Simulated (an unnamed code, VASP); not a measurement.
## Sr: VASP beside the unnamed code

```
CELL_PARAMETERS angstrom
4.19198 0.00000 0.00000
-2.09599 3.63036 0.00000
0.00000 0.00000 13.73853
ATOMIC_POSITIONS crystal
Sr 0.00000 0.00000 0.00000
Sr 0.33333 0.66667 0.25000
Sr 0.00000 0.00000 0.50000
Sr 0.66667 0.33333 0.75000
```

Alike in both runs: functional PBE; dispersion D3(BJ); k mesh 12 × 12 × 4; occupations gaussian, width 0.1 eV; no spin polarisation.

The unnamed code relaxed the structure, and its values are those at the end. VASP's run is a single point on that final structure, the one shown.

|  | VASP | unnamed code |
| --- | --- | --- |
| version | VASP 6.6.1 | unnamed code |
| potentials or method | VASP PAW PBE potentials, release 64 (Sr_sv) | scalar-relativistic, plane waves, PAW |
| plane-wave cutoff (eV) | 520 | 420 |
| valence electrons in the cell | 40 | 40 |

```csv
,VASP,unnamed code,unnamed code less VASP
gap on the k mesh at the Fermi level (eV),none,none,-
pressure (GPa),0.0,0.0,-0.01
```

A gap of «none» marks a metal or a gap that the smearing closes.

Run times:

|  | VASP | unnamed code |
| --- | --- | --- |
| wall time | not given | 62 s |
| run on | 1 core | 1 thread |
| processor | Intel Xeon 8259CL | Arm Neoverse V1 |
| launch command | `mpirun -np 1 vasp_std > vasp.out` | `dft run input.yaml --threads 1 --pin off --max-ram 2560MiB --backend cpu --events-out ev --progress --plain --runs-dir out` |

Each run was timed once on a host shared with other jobs, which can slow it. The unnamed code's time covers its whole relaxation, of 4 steps. The unnamed code was a development build.
